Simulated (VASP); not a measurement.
# Cs (Pm-3m) in VASP: settings compared

Aim: see how the results for Cs move with the level of theory and the settings. Levels: LDA, RPBE. Tasks: single point.

All numbers are computed with VASP 6.6.1; they aren't measurements. Logs are shortened: lines on timing, memory, paths and dates and some standing lists are left out, and cuts for length are marked.

### 1 The cell of the first run

The structure is cubic, space group Pm-3m (No. 221). Conventional cell: a = 4.360 Å, b = 4.360 Å, c = 4.360 Å, α = 90.00°, β = 90.00°, γ = 90.00°. Within 5.7 Å of Cs (site symmetry m-3m) lie 6 Cs at 4.36 Å.

This isn't the form of Cs at room conditions, which is bcc.

### 2 Single point, LDA

File INCAR:

```
  PREC = Accurate
  ENCUT = 500
  EDIFF = 1E-6
  ISMEAR = -1
  SIGMA = 0.1
  LREAL = False
  LASPH = True
  NELM = 120
  ALGO = Normal
  ISIF = 2
  LWAVE = False
  LCHARG = True
  LELF = True
  LVHAR = True
  NBANDS = 10
  GGA_COMPAT = False
```

File KPOINTS:

```
regular mesh
0
Gamma
  8 8 8
```

File POSCAR:

```
Cs
1.0
    4.3604533378      0.0000000000      0.0000000000
    0.0000000000      4.3604533378      0.0000000000
    0.0000000000      0.0000000000      4.3604533378
Cs
1
Direct
    0.0000000000      0.0000000000      0.0000000000
```

Potentials or basis: VASP PAW LDA potentials, release 64 (Cs_sv).

Launch:

```sh
cat potpaw_LDA.64/Cs_sv/POTCAR > POTCAR
mpirun -np 1 vasp_std > vasp.out
```

OUTCAR:

```text
PREC = Accurate
   ENCUT = 500
   EDIFF = 1E-6
   ISMEAR = -1
   LREAL = False
   LASPH = True
   NELM = 120
   ISIF = 2

 ion  position               nearest neighbor table
   1  0.000  0.000  0.000-

  LATTYP: Found a simple cubic cell.
 ALAT       =     4.3604533378

  Lattice vectors:

 A1 = (   4.3604533378,   0.0000000000,   0.0000000000)
 A2 = (   0.0000000000,   4.3604533378,   0.0000000000)
 A3 = (   0.0000000000,   0.0000000000,   4.3604533378)

Analysis of symmetry for initial positions (statically):
=====================================================================
 Subroutine PRICEL returns:
 Original cell was already a primitive cell.

 Routine SETGRP: Setting up the symmetry group for a
 simple cubic supercell.

 Subroutine GETGRP returns: Found 48 space group operations
 (whereof 48 operations were pure point group operations)
 out of a pool of 48 trial point group operations.

The static configuration has the point symmetry O_h .

Analysis of symmetry for dynamics (positions and initial velocities):
=====================================================================
 Subroutine PRICEL returns:
 Original cell was already a primitive cell.

 Routine SETGRP: Setting up the symmetry group for a
 simple cubic supercell.

 Subroutine GETGRP returns: Found 48 space group operations
 (whereof 48 operations were pure point group operations)
 out of a pool of 48 trial point group operations.

The dynamic configuration has the point symmetry O_h .

 Subroutine INISYM returns: Found 48 space group operations
 (whereof 48 operations are pure point group operations),
 and found     1 'primitive' translations

----------------------------------------------------------------------------------------

                                     Primitive cell

  volume of cell :      82.9077

  direct lattice vectors                    reciprocal lattice vectors
     4.360453338  0.000000000  0.000000000     0.229333953  0.000000000  0.000000000
     0.000000000  4.360453338  0.000000000     0.000000000  0.229333953  0.000000000
     0.000000000  0.000000000  4.360453338     0.000000000  0.000000000  0.229333953

  length of vectors
     4.360453338  4.360453338  4.360453338     0.229333953  0.229333953  0.229333953

  position of ions in fractional coordinates (direct lattice)
     0.000000000  0.000000000  0.000000000

  ion indices of the primitive-cell ions
   primitive index   ion index
                 1           1

----------------------------------------------------------------------------------------

 KPOINTS: regular mesh

Automatic generation of k-mesh.
 Grid dimensions read from file:
 generate k-points for:    8    8    8

 Generating k-lattice:

  Cartesian coordinates                     Fractional coordinates (reciprocal lattice)
     0.028666744  0.000000000  0.000000000     0.125000000  0.000000000  0.000000000
     0.000000000  0.028666744  0.000000000     0.000000000  0.125000000  0.000000000
     0.000000000  0.000000000  0.028666744     0.000000000  0.000000000  0.125000000

  Length of vectors
     0.028666744  0.028666744  0.028666744

  Shift w.r.t. Gamma in fractional coordinates (k-lattice)
     0.000000000  0.000000000  0.000000000

 Subroutine IBZKPT returns following result:
 ===========================================

 Found     35 irreducible k-points:

 Following reciprocal coordinates:
            Coordinates               Weight
  0.000000  0.000000  0.000000      1.000000
  0.125000  0.000000  0.000000      6.000000
  0.250000  0.000000  0.000000      6.000000
  0.375000  0.000000  0.000000      6.000000
  0.500000  0.000000  0.000000      3.000000
  0.125000  0.125000  0.000000     12.000000
[... 16 lines left out ...]
  0.375000  0.375000  0.125000     24.000000
  0.500000  0.375000  0.125000     24.000000
 [... further k-points ...]
   k-points           NKPTS =     35   k-points in BZ     NKDIM =     35   number of bands    NBANDS=     10
   number of dos      NEDOS =    301   number of ions     NIONS =      1
   total plane-waves  NPLWV =  32768
   dimension x,y,z NGX =    32 NGY =   32 NGZ =   32
   dimension x,y,z NGXF=    64 NGYF=   64 NGZF=   64
   ions per type =               1
   NGX,Y,Z   is equivalent  to a cutoff of  12.20, 12.20, 12.20 a.u.
   NGXF,Y,Z  is equivalent  to a cutoff of  24.40, 24.40, 24.40 a.u.
 SYSTEM =  unknown system
   PREC   = accura    normal or accurate (medium, high low for compatibility)
   ISTART =      0    job   : 0-new  1-cont  2-samecut
   ICHARG =      2    charge: 1-file 2-atom 10-const
   ISPIN  =      1    spin polarized calculation?
   LNONCOLLINEAR =      F non collinear calculations
   LSORBIT =      F    spin-orbit coupling
   LASPH  =      T    aspherical Exc in radial PAW
   ENCUT  =  500.0 eV  36.75 Ry    6.06 a.u.   7.95  7.95  7.95*2*pi/ulx,y,z
   NELM   =    120;   NELMIN=  2; NELMDL= -5     # of ELM steps
   EDIFF  = 0.1E-05   stopping-criterion for ELM
   LREAL  =      F    real-space projection
   EDIFFG = 0.1E-04   stopping-criterion for IOM
   NSW    =      0    number of steps for IOM
   IBRION =     -1    ionic relax: 0-MD 1-quasi-New 2-CG
   NFREE  =      0    steps in history (QN), initial steepest desc. (CG)
   ISIF   =      2    stress and relaxation
   ISYM   =      2    0-nonsym 1-usesym 2-fastsym
   POTIM  = 0.5000    time-step for ionic-motion
   TEBEG  =    0.0;   TEEND  =   0.0 temperature during run
   PSTRESS=    0.0 pullay stress
   NELECT =       9.0000    total number of electrons
   NUPDOWN=      -1.0000    fix difference up-down
   EMIN   =  10.00;   EMAX   =-10.00  energy-range for DOS
   EFERMI =   0.00;   METHOD = LEGACY
   ISMEAR =    -1;   SIGMA  =   0.10  broadening in eV -4-tet -1-fermi 0-gaus
   EFERMI_NEDOS =   21; number of points for ismear=-14 and -15
   IALGO  =     38    algorithm
   IMIX   =      4    mixing-type and parameters
     AMIX     =   0.40;   BMIX     =  1.00
     AMIX_MAG =   1.60;   BMIX_MAG =  1.00
  volume/ion in A,a.u.               =      82.91       559.49
  Fermi-wavevector in a.u.,A,eV,Ry     =   0.780951  1.475784  8.297991  0.609885
  Thomas-Fermi vector in A             =   1.884369
   LORBIT       =      0    0 simple, 1 ext, 2 COOP (PROOUT), +10 PAW based schemes
   GGA     = CA    functional components
   LHFCALC =     F    Hartree Fock is set to
   AEXX    =    0.0000 exact exchange contribution
   IVDW    =     0    specifies the selected vdW correction
   LEPSILON=     F    determine dielectric tensor
   LRPA    =     F    only Hartree local field effects (RPA)
 non-spin polarized calculation
  energy-cutoff  :      500.00
  volume of cell :       82.91
 maximum number of plane-waves:      2176
 NGX is ok and might be reduce to    32

 number of electron       9.0000002 magnetization

 Free energy of the ion-electron system (eV)
  ---------------------------------------------------
  ext. energy  EPLUGINS =         0.00000000
  ---------------------------------------------------
  free energy    TOTEN  =        -0.87727528 eV

  energy without entropy =       -0.82136495  energy(sigma->0) =       -0.84932012

 E-fermi :   1.2321     XC(G=0):  -6.4430

 val. band max:        1.2306597055   @ k =   0.5000   0.3750   0.0000
 cond. band min:       1.2603935411   @ k =   0.3750   0.2500   0.1250
 fundamental gap:      0.0297338355
 Fermi energy:         1.2321279587

 k-point     1 :       0.0000    0.0000    0.0000
  band No.  band energies     occupation
      1     -22.6541      2.00000
      2      -9.2149      2.00000
      3      -9.2149      2.00000
      4      -9.2149      2.00000
      5      -0.7210      2.00000
      6       2.3374      0.00003
      7       2.3374      0.00003
      8       6.6308      0.00000
      9       6.6308      0.00000
     10       6.6308      0.00000

 k-point     2 :       0.1250    0.0000    0.0000
  band No.  band energies     occupation
      1     -22.6485      2.00000
      2      -9.3063      2.00000
      3      -9.2071      2.00000
      4      -9.2071      2.00000
      5      -0.5284      2.00000
      6       2.4058      0.00002
      7       2.4911      0.00001
      8       5.9995      0.00000
      9       5.9995      0.00000
     10       6.6662      0.00000

 k-point     3 :       0.2500    0.0000    0.0000
  band No.  band energies     occupation
      1     -22.6350      2.00000
      2      -9.5150      2.00000
      3      -9.1881      2.00000
      4      -9.1881      2.00000
      5      -0.0295      1.99999
      6       2.5876      0.00000
      7       2.7210      0.00000
      8       5.2051      0.00000
      9       5.2051      0.00000
     10       6.3972      0.00000

 k-point     4 :       0.3750    0.0000    0.0000
  band No.  band energies     occupation
      1     -22.6215      2.00000
      2      -9.7096      2.00000
      3      -9.1689      2.00000
      4      -9.1689      2.00000
      5       0.6149      1.99583
      6       2.4799      0.00001
      7       2.8012      0.00000
      8       4.6745      0.00000
      9       4.6745      0.00000
     10       6.8528      0.00000
[... 222 lines left out ...]
 k-point    22 :       0.5000    0.2500    0.1250
  band No.  band energies     occupation
      1     -22.5920      2.00000
      2      -9.7309      2.00000
      3      -9.4323      2.00000
      4      -9.2182      2.00000
      5       1.6229      0.03936
      6       2.0773      0.00043
      7       3.5192      0.00000
      8       3.7153      0.00000
      9       5.2025      0.00000
     10       5.3524      0.00000

 k-point    23 :       0.3750    0.3750    0.1250
  band No.  band energies     occupation
      1     -22.5844      2.00000
      2      -9.6322      2.00000
      3      -9.6215      2.00000
      4      -9.2069      2.00000
      5       1.3515      0.46519
      6       2.5106      0.00001
      7       3.5978      0.00000
      8       3.9102      0.00000
      9       5.1255      0.00000
     10       5.3088      0.00000

 k-point    24 :       0.5000    0.3750    0.1250
  band No.  band energies     occupation
      1     -22.5789      2.00000
      2      -9.6999      2.00000
      3      -9.6144      2.00000
      4      -9.1986      2.00000
      5       1.3184      0.59365
      6       2.6513      0.00000
      7       3.5188      0.00000
      8       3.8345      0.00000
      9       5.2968      0.00000
     10       5.5894      0.00000

 [... further k-points ...]
[... 5 lines left out ...]
  --------------------------------------------------------------------------------------
  -------------------------------------------------------------------------------------
  Total        0.2547788      0.2547788      0.2547788      0.0000000     -0.0000000      0.0000000
  in kB        4.9235576      4.9235576      4.9235576      0.0000000     -0.0000000      0.0000000
  external PRESSURE =       4.9235576 kB  Pullay stress =       0.0000000 kB

 VOLUME and BASIS-vectors are now :
 -----------------------------------------------------------------------------
  energy-cutoff  :      500.00
  volume of cell :       82.91
      direct lattice vectors                 reciprocal lattice vectors
     4.360453338  0.000000000  0.000000000     0.229333953  0.000000000  0.000000000
     0.000000000  4.360453338  0.000000000     0.000000000  0.229333953  0.000000000
     0.000000000  0.000000000  4.360453338     0.000000000  0.000000000  0.229333953

 POSITION                                       TOTAL-FORCE (eV/Angst)
 -----------------------------------------------------------------------------------
      0.00000      0.00000      0.00000         0.000000      0.000000      0.000000
 -----------------------------------------------------------------------------------
    total drift:                                0.000000     -0.000000      0.000000

  FREE ENERGIE OF THE ION-ELECTRON SYSTEM (eV)
  ---------------------------------------------------
  free  energy   TOTEN  =        -0.8772752796 eV

  energy  without entropy=       -0.8213649514  energy(sigma->0) =       -0.84932012
```

Run time: 9.8 s. Hardware: 1 thread of Intel Xeon 8481C, shared host; peak memory 0.16 GiB.

Results:

```yaml
Free_energy: -0.8773 eV
Pressure: 0.5 GPa
Band_gap_on_the_k_mesh: zero (an odd number of electrons rules out a gap without spin polarisation)
```

Levels at points of the mesh, in eV from the Fermi level:
| k point | band 3 | band 4 | band 5 | band 6 | band 7 | band 8 |
| --- | --- | --- | --- | --- | --- | --- |
| (0.00, 0.00, 0.00) | -10.45 | -10.45 | -1.95 | 1.11 | 1.11 | 5.40 |
| (0.50, 0.00, 0.00) | -10.39 | -10.39 | -0.18 | 0.87 | 1.67 | 3.26 |
| (0.50, 0.50, 0.00) | -10.93 | -10.34 | -0.14 | 1.38 | 3.04 | 3.04 |
| (0.50, 0.50, 0.50) | -10.85 | -10.85 | 0.81 | 0.81 | 0.81 | 3.40 |

Caveat: spin-orbit coupling is left out, which moves the levels of the heavy elements.

### 3 Single point, RPBE

This run uses another cell than the first one, of 41.45 Å³/atom.

File INCAR:

```
SYSTEM = Cs
PREC     = Accurate       ! precision mode
ENCUT    = 500            ! plane-wave cutoff, eV
EDIFF    = 1E-6           ! SCF threshold, eV
ISMEAR   = -1             ! smearing method
SIGMA    = 0.1            ! smearing width, eV
LREAL    = .FALSE.        ! projectors in reciprocal space
LASPH    = .TRUE.         ! aspherical terms in the spheres
NELM     = 120            ! most SCF steps
ALGO     = Normal         ! electronic algorithm
ISIF     = 2              ! what is computed and relaxed
LWAVE    = .FALSE.        ! write WAVECAR
LCHARG   = .FALSE.        ! write CHGCAR
GGA      = RP             ! functional
NBANDS   = 10             ! bands
GGA_COMPAT= .FALSE.
```

File KPOINTS:

```
regular mesh
0
G
  8 8 8
  0 0 0
```

File POSCAR:

```
Cs
1.0
    3.4608941077      0.0000000000      0.0000000000
    0.0000000000      3.4608941077      0.0000000000
    0.0000000000      0.0000000000      3.4608941077
Cs
1
Direct
    0.0000000000      0.0000000000      0.0000000000
```

Potentials or basis: VASP PAW PBE potentials, release 64 (Cs_sv).

Launch:

```sh
cat potpaw_PBE.64/Cs_sv/POTCAR > POTCAR
mpirun -np 1 vasp_std > vasp.out
```

OUTCAR:

```text
SYSTEM = Cs
   PREC = Accurate
   ENCUT = 500
   EDIFF = 1E-6
   ISMEAR = -1
   LREAL = .FALSE.
   LASPH = .TRUE.
   NELM = 120
   ISIF = 2
   GGA = RP

 ion  position               nearest neighbor table
   1  0.000  0.000  0.000-

  LATTYP: Found a simple cubic cell.
 ALAT       =     3.4608941077

  Lattice vectors:

 A1 = (   3.4608941077,   0.0000000000,   0.0000000000)
 A2 = (   0.0000000000,   3.4608941077,   0.0000000000)
 A3 = (   0.0000000000,   0.0000000000,   3.4608941077)

Analysis of symmetry for initial positions (statically):
=====================================================================
 Subroutine PRICEL returns:
 Original cell was already a primitive cell.

 Routine SETGRP: Setting up the symmetry group for a
 simple cubic supercell.

 Subroutine GETGRP returns: Found 48 space group operations
 (whereof 48 operations were pure point group operations)
 out of a pool of 48 trial point group operations.

The static configuration has the point symmetry O_h .

Analysis of symmetry for dynamics (positions and initial velocities):
=====================================================================
[... 156 lines left out ...]
 E-fermi :   4.5593     XC(G=0):  -8.6671

 val. band max:        4.5471499034   @ k =   0.5000   0.2500   0.2500
 cond. band min:       4.6777978231   @ k =   0.3750   0.2500   0.0000
 fundamental gap:      0.1306479197
 Fermi energy:         4.5593094642

 k-point     1 :       0.0000    0.0000    0.0000
  band No.  band energies     occupation
      1     -19.9268      2.00000
      2      -5.2391      2.00000
      3      -5.2391      2.00000
      4      -5.2391      2.00000
      5       2.9324      2.00000
      6       5.2005      0.00328
      7       5.2005      0.00328
      8      13.3020      0.00000
      9      13.3020      0.00000
     10      13.3020      0.00000
[... 287 lines left out ...]
 k-point    24 :       0.5000    0.3750    0.1250
  band No.  band energies     occupation
      1     -19.1670      2.00000
      2      -7.4909      2.00000
      3      -7.1007      2.00000
      4      -5.0999      2.00000
      5       3.4460      1.99997
      6       7.6265      0.00000
      7       7.7918      0.00000
      8       8.6464      0.00000
      9      12.3083      0.00000
     10      12.7971      0.00000

 [... further k-points ...]
[... 5 lines left out ...]
  --------------------------------------------------------------------------------------
  -------------------------------------------------------------------------------------
  Total        2.0793258      2.0793258      2.0793258      0.0000000      0.0000000     -0.0000000
  in kB       80.3652303     80.3652303     80.3652303      0.0000000      0.0000000     -0.0000000
  external PRESSURE =      80.3652303 kB  Pullay stress =       0.0000000 kB

 VOLUME and BASIS-vectors are now :
 -----------------------------------------------------------------------------
  energy-cutoff  :      500.00
  volume of cell :       41.45
      direct lattice vectors                 reciprocal lattice vectors
     3.460894108  0.000000000  0.000000000     0.288942675  0.000000000  0.000000000
     0.000000000  3.460894108  0.000000000     0.000000000  0.288942675  0.000000000
     0.000000000  0.000000000  3.460894108     0.000000000  0.000000000  0.288942675

 POSITION                                       TOTAL-FORCE (eV/Angst)
 -----------------------------------------------------------------------------------
      0.00000      0.00000      0.00000         0.000000      0.000000      0.000000
 -----------------------------------------------------------------------------------
    total drift:                               -0.000000     -0.000000      0.000000

  FREE ENERGIE OF THE ION-ELECTRON SYSTEM (eV)
  ---------------------------------------------------
  free  energy   TOTEN  =         0.4898364399 eV

  energy  without entropy=        0.5328728785  energy(sigma->0) =        0.51135466
```

Wall time 7.3 s (1 thread of Intel Xeon 8481C, shared host); peak memory 0.16 GiB.

What came out:

```
Free energy            : 0.4898 eV
Pressure               : 8.0 GPa
Band gap on the k mesh : zero (an odd number of electrons rules out a gap without spin polarisation)
```

Levels at points of the mesh, in eV from the Fermi level:
```csv
k point,band 3,band 4,band 5,band 6,band 7,band 8
"(0.00, 0.00, 0.00)",-9.80,-9.80,-1.63,0.64,0.64,8.74
"(0.50, 0.00, 0.00)",-9.48,-9.48,0.98,1.70,2.63,4.38
"(0.50, 0.50, 0.00)",-12.03,-9.18,-1.68,2.63,5.42,5.42
"(0.50, 0.50, 0.50)",-11.58,-11.58,-0.02,-0.02,-0.02,3.63
```

Caveat: the cell stands under pressure; the PAW data sets were made with another functional, which shifts forces and pressure a little; spin-orbit coupling is left out, which moves the levels of the heavy elements.

The gap in the log of VASP goes by the Fermi energy; the results here count the filled bands.